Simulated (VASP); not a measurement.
Input of a VASP 6.6.1 run:

Contents of INCAR:

```
SYSTEM = Sn24HSe24
  PREC = Accurate
  ENCUT = 400
  EDIFF = 1E-6
  ISMEAR = -1
  SIGMA = 0.01
  LREAL = Auto
  LASPH = .True.
  NELM = 120
  ALGO = Normal
  ISIF = 2
  LWAVE = .False.
  LCHARG = .False.
  GGA = PE
  NBANDS = 270
  NELECT = 482.0
  GGA_COMPAT = .False.
```

The input KPOINTS:

```
Automatic mesh
0
Gamma
  1 1 1
  0.25 0.25 0.25
```

The input POSCAR:

```
Sn24HSe24
1.0
   11.8119576400      0.0000000000      0.0000000000
    0.0000000000     12.6239530400      0.0000000000
    0.0000000000      0.0000000000      9.1172328900
Sn Se H
24 24 1
Direct
    0.6166319100      0.2434658930      0.1814630623
    0.8762169926      0.0748989637      0.4367769309
    0.3633233483      0.1119781574      0.3060055648
    0.1567357466      0.2602287881      0.0830351719
    0.6229052985      0.2396455366      0.6870723909
    0.8785864559      0.0733052473      0.9428515322
    0.3820322708      0.0770848083      0.7877757524
    0.1160398675      0.2552525338      0.5727630371
    0.6172732939      0.5737407274      0.1833241533
    0.8732323053      0.4077428032      0.4401181859
    0.3645018151      0.4087012985      0.3155489209
    0.1176774454      0.5936886787      0.0626384131
    0.6180881461      0.5751056723      0.6882643095
    0.8822879592      0.4090116609      0.9393345660
    0.3759762891      0.4262216425      0.7959716602
    0.1209627602      0.5896739299      0.5593341819
    0.6190749428      0.9086344795      0.1906386533
    0.8771651843      0.7414216427      0.4407205617
    0.3732206070      0.7531201970      0.3098172476
    0.1228516935      0.9224330099      0.0542556065
    0.6161645869      0.9083794881      0.6814171663
    0.8750392877      0.7428777634      0.9399867376
    0.3731024217      0.7540914458      0.8125927120
    0.1235612288      0.9211530622      0.5584402704
    0.1319721123      0.0828662778      0.2697841582
    0.6420314254      0.0729841118      0.4754145312
    0.3814934101      0.2508955784     -0.0282507865
    0.8515751839      0.2411623356      0.2341266287
    0.1466890631      0.0884894768      0.7683027388
    0.6458302876      0.0728956292      0.9844009809
    0.3525381759      0.2613485641      0.5460397974
    0.8581276964      0.2383151292      0.7356303257
    0.1331656486      0.4384643212      0.2789055661
    0.6393355132      0.4060885670      0.4831467018
    0.3514176165      0.5908463836      0.0214295283
    0.8507187637      0.5736742665      0.2366384654
    0.1386419635      0.4267970566      0.7682342970
    0.6476600436      0.4073255805      0.9761673424
    0.3531105620      0.5927285198      0.5209967824
    0.8529962016      0.5741832196      0.7349913160
    0.1404197382      0.7608061413      0.2647657496
    0.6429292444      0.7394025445      0.4801672890
    0.3554817184      0.9268965088      0.0168414037
    0.8535166064      0.9049494215      0.2336364581
    0.1404365856      0.7595136777      0.7695892037
    0.6413035189      0.7398741084      0.9812752518
    0.3546058264      0.9251013500      0.5077230181
    0.8502971570      0.9073207072      0.7363275767
    0.2938737257      0.2610743235      0.2389640614
```

Potentials or basis: VASP PAW PBE potentials, release 64 (Sn_d, Se, H).

Run with:

```console
$ cat potpaw_PBE.64/Sn_d/POTCAR potpaw_PBE.64/Se/POTCAR potpaw_PBE.64/H/POTCAR > POTCAR
$ mpirun -np 1 vasp_std > vasp.out
```

Predict the largest force.

0.147 eV/Å.

Forces on the atoms (eV/Å):
```
Sn  -0.007 -0.025  0.004
Sn  -0.013 -0.015 -0.003
Sn  -0.056 -0.030  0.037
Sn   0.054 -0.020  0.047
Sn  -0.005 -0.030  0.024
Sn   0.008 -0.012  0.016
Sn   0.013  0.060 -0.006
Sn   0.007  0.020 -0.044
Sn  -0.030 -0.014  0.026
Sn  -0.007 -0.023 -0.009
Sn   0.003  0.014 -0.054
Sn   0.046  0.041 -0.024
Sn   0.009 -0.020  0.023
Sn  -0.016 -0.030  0.028
Sn  -0.007  0.097 -0.058
Sn  -0.015  0.042 -0.025
Sn  -0.014 -0.045 -0.002
Sn   0.006 -0.024  0.012
Sn   0.038  0.055 -0.007
Sn  -0.027 -0.006 -0.002
Sn  -0.025 -0.018  0.032
Sn  -0.012 -0.044  0.003
Sn   0.030  0.032  0.001
Sn   0.000  0.089 -0.018
Se   0.043 -0.066  0.061
Se   0.003  0.048  0.045
Se   0.010 -0.040 -0.024
Se   0.003  0.053 -0.053
Se  -0.031 -0.096  0.002
Se   0.005  0.055  0.004
Se   0.001 -0.113 -0.076
Se   0.002  0.080 -0.028
Se  -0.001 -0.030  0.096
Se   0.040  0.067  0.020
Se  -0.057 -0.105 -0.059
Se  -0.003  0.063 -0.049
Se   0.087 -0.086  0.082
Se   0.035  0.072  0.046
Se   0.001 -0.024 -0.065
Se  -0.013  0.050 -0.056
Se  -0.002 -0.097  0.032
Se  -0.007  0.063  0.029
Se   0.002 -0.058  0.002
Se  -0.028  0.073 -0.028
Se   0.037 -0.077  0.063
Se   0.021  0.067  0.038
Se  -0.047 -0.083 -0.003
Se   0.009  0.068 -0.072
H   -0.087  0.022 -0.006
```

Caveat: the cell carries a net charge on a neutralising background, which shifts energy and pressure.

Time and hardware: the PBE single point behind this (49 atoms in its input) took 63 min on one MPI rank of Intel Xeon 8259CL. The host was shared with other jobs, which can slow a run.
